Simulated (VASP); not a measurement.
A run of VASP 6.6.1:

The input INCAR:

```
PREC     = Accurate       # precision mode
ENCUT    = 520            # plane-wave cutoff, eV
EDIFF    = 1E-6           # SCF threshold, eV
ISMEAR   = 0              # smearing method
SIGMA    = 0.01           # smearing width, eV
LREAL    = Auto         
LASPH    = T              # aspherical terms in the spheres
NELM     = 120            # most SCF steps
ALGO     = Normal         # electronic algorithm
ISIF     = 2              # what is computed and relaxed
LWAVE    = F              # write WAVECAR
LCHARG   = T              # write CHGCAR
GGA      = PE             # functional
LELF     = T              # ELF
LVHAR    = T            
NBANDS   = 91             # bands
GGA_COMPAT= F            
ISYM     = -1
```

The input KPOINTS:

```
explicit points
1
Reciprocal
  0.25000000   0.25000000   0.25000000 1
```

POSCAR

```
Al15GaN16
1.0
    6.2595139092      0.0000000618      0.0000000000
   -3.1297570081      5.4208980298      0.0000000000
    0.0000000000      0.0000000000     10.0348065900
Al Ga N
15 1 16
Direct
    0.3347338190      0.1672689971      0.2485687292
    0.3349346125      0.1672524408      0.7507160613
    0.1674125858      0.3348039512      0.9995708459
    0.3353054107      0.6683614044      0.2484338118
    0.1676456948      0.8352245131      0.4999024258
    0.3350759617      0.6688336446      0.7508429339
    0.1671292530      0.8346150756      0.9997803008
    0.8336150208      0.1667213108      0.2483793233
    0.6667827506      0.3343463274      0.4998087776
    0.8334531705      0.1672759097      0.7508365848
    0.6676217221      0.3350577011      0.9997515466
    0.8347026702      0.6673737831      0.2496200165
    0.6681996025      0.8340523218      0.5001184224
    0.8345119006      0.6674721421      0.7497185217
    0.6676844964      0.8344200163      0.9996206534
    0.1662724720      0.3358608125      0.4993697228
    0.3359245766      0.1660419450      0.4377927589
    0.1688634801      0.3331085126      0.1895525706
    0.3332422104      0.1689462107      0.9401865169
    0.1689196071      0.3334759490      0.6950985641
    0.3386237734      0.6780732235      0.4378324901
    0.1685856365      0.8328002245      0.1890927736
    0.3332158244      0.6696598401      0.9403161621
    0.1690268387      0.8332079388      0.6896743586
    0.8243047282      0.1637834147      0.4377899246
    0.6692138212      0.3335270555      0.1890466137
    0.8324205393      0.1687787866      0.9402385937
    0.6688175963      0.3329408082      0.6895828455
    0.8333791710      0.6686348615      0.4397122727
    0.6694881668      0.8325514337      0.1888554509
    0.8330341392      0.6689708821      0.9392620454
    0.6690555113      0.8332723675      0.6899463370
```

Potentials or basis: VASP PAW PBE potentials, release 64 (Al, Ga_d, N).

The run is started by

```console
$ cat potpaw_PBE.64/Al/POTCAR potpaw_PBE.64/Ga_d/POTCAR potpaw_PBE.64/N/POTCAR > POTCAR
$ mpirun -np 1 vasp_std > vasp.out
```

Hardware: 1 thread of Intel(R) Xeon(R) Platinum 8259CL CPU @ 2.50GHz (Skylake/Cascade Lake), on a shared host.

**Question.** How long does it take, and how much memory?

**Answer.** Wall time 91 s on 1 thread of Intel(R) Xeon(R) Platinum 8259CL CPU @ 2.50GHz (Skylake/Cascade Lake), with other jobs on the host, peak memory 0.42 GiB. Counts: scf iterations 15, k points 1.
